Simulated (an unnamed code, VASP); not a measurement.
**Al2Pt: VASP beside the unnamed code**

```xyz
3
Lattice="0.0000 2.9846 2.9550 2.9846 0.0000 2.9550 2.9846 2.9846 0.0000" Properties=species:S:1:pos:R:3 pbc="T T T"
Al    1.4923    1.4923    1.4775
Al    4.4768    4.4768    4.4325
Pt    0.0000    0.0000    0.0000
```

Change from the starting cell: equal xx and yy strain of +1 %, crystal datasets.

Alike in both runs: task electric field gradients; functional LDA; k mesh 12 × 12 × 12; occupations fermi-dirac, width 0.08 eV; no spin polarisation.

|  | VASP | unnamed code |
| --- | --- | --- |
| version | VASP 6.6.1 | unnamed code |
| potentials or method | VASP PAW LDA potentials, release 64 (Al, Pt), cutoff 520 eV | all-electron PAW with datasets made for the crystal, scalar-relativistic |

```csv
,VASP,unnamed code,unnamed code less VASP
pressure (GPa),-6.1,-6.3,-0.28
"traceless stress, the component that is largest in VASP (GPa)",0.46,0.46,+0.004
size of Vzz on the site where it differs most (V/Å²),12.3,8.4,-3.87
```

LDA's correlation is that of Perdew and Zunger in VASP and of Perdew and Wang (1992) in the unnamed code. The unnamed code ran all-electron here, and VASP with PAW potentials.

Neither program's run includes spin-orbit coupling.

Cost of the runs:

|  | VASP | unnamed code |
| --- | --- | --- |
| wall time | not given | 22 s |
| run on | 1 core | 1 thread |
| processor | AMD EPYC 9R45 (Zen 5) | Arm Neoverse V1 |
| launch command | `mpirun -np 1 vasp_std > vasp.out` | `dft run input.yaml --threads 1 --pin off --max-ram 4096MiB --backend cpu --events-out ev --progress --plain --runs-dir out` |

Each run was timed once on a host shared with other jobs, which can slow it. A run may also have computed things that aren't shown. The unnamed code was a development build.
